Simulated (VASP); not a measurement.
The system is Al2Pt.

```xyz
6
Lattice="4.3597 0.0000 0.0000 -2.1799 3.7756 0.0000 0.0000 0.0000 6.8064" Properties=species:S:1:pos:R:3 pbc="T T T"
Al    0.0000    0.0000    0.0000
Al    2.1799    0.0000    0.0000
Al   -1.0899    1.8878    0.0000
Al    1.0899    1.8878    0.0000
Pt    0.0000    0.0000    4.4276
Pt    0.0000    0.0000    2.3788
```

The cell was generated, and may not be a known phase.

| Property | Result |
| --- | --- |
| Program | VASP 6.6.1 |
| Task | relaxation of cell and atoms |
| Functional | PBE |
| Potentials or basis | VASP PAW PBE potentials, release 64 (Al, Pt) |
| Cutoff | 500 eV |
| k mesh | 4 × 4 × 3 |
| Occupations | gaussian, width 0.2 eV |
| Spin | no spin polarisation |

At the start: pressure 55.5 GPa; volume 18.67 Å³/atom.

Q: How do energy, volume and symmetry change on relaxing?

A: Over 12 steps the energy falls by 1697.5 meV/atom and the volume is 28.90 Å³/atom (+54.8 %); space group P6/mmm (No. 191, to 0.1 Å) before and after.

Step by step:
```
step  energy change (eV)  largest force (eV/Å)  pressure (GPa)  volume (Å³)
   1              0.0000               13.5635           55.50       112.04
   2             -7.4872                4.6243            0.63       250.86
   3             -9.6730                1.6077            2.69       170.40
   4             -9.6511                1.8745            1.33       179.42
   5             -9.6763                1.7513            1.89       175.22
   6             -9.8819                0.5458           -1.52       184.49
   7             -9.8855                0.3895           -1.95       186.00
   8            -10.0868                0.5200           -1.81       183.30
   9            -10.1302                0.2570           -1.35       181.52
  10            -10.1732                0.2524           -0.22       174.84
  11            -10.1733                0.2828           -0.16       174.51
  12            -10.1848                0.0570           -0.08       173.39
```

Final structure:
```cif
data_structure
_symmetry_space_group_name_H-M 'P 1'
_symmetry_Int_Tables_number 1
_cell_length_a 5.3376
_cell_length_b 5.3376
_cell_length_c 7.0274
_cell_angle_alpha 90.000
_cell_angle_beta 90.000
_cell_angle_gamma 120.000
_cell_volume 173.39
loop_
_atom_site_label
_atom_site_type_symbol
_atom_site_fract_x
_atom_site_fract_y
_atom_site_fract_z
_atom_site_occupancy
Al1 Al 0.00000 0.00000 0.00000 1
Al2 Al 0.50000 0.00000 0.00000 1
Al3 Al 0.00000 0.50000 0.00000 1
Al4 Al 0.50000 0.50000 0.00000 1
Pt1 Pt 0.00000 0.00000 0.68146 1
Pt2 Pt 0.00000 0.00000 0.31854 1
```

Caveat: the k points lie up to 0.34 Å⁻¹ apart in the final cell, too coarse for converged energies and pressures of a metal; the volume moved by over 15 % at a fixed basis, so the end points are rough; the relaxation stopped at a loose force limit of 0.08 eV/Å, so its end isn't a converged minimum.

Cost: the PBE cell relaxation behind this (6 atoms in its input) took 2.9 min of wall time on one MPI rank of Intel Xeon 8259CL. Launch command: `mpirun -np 1 vasp_std > vasp.out`. The host was shared with other jobs, which can slow a run.
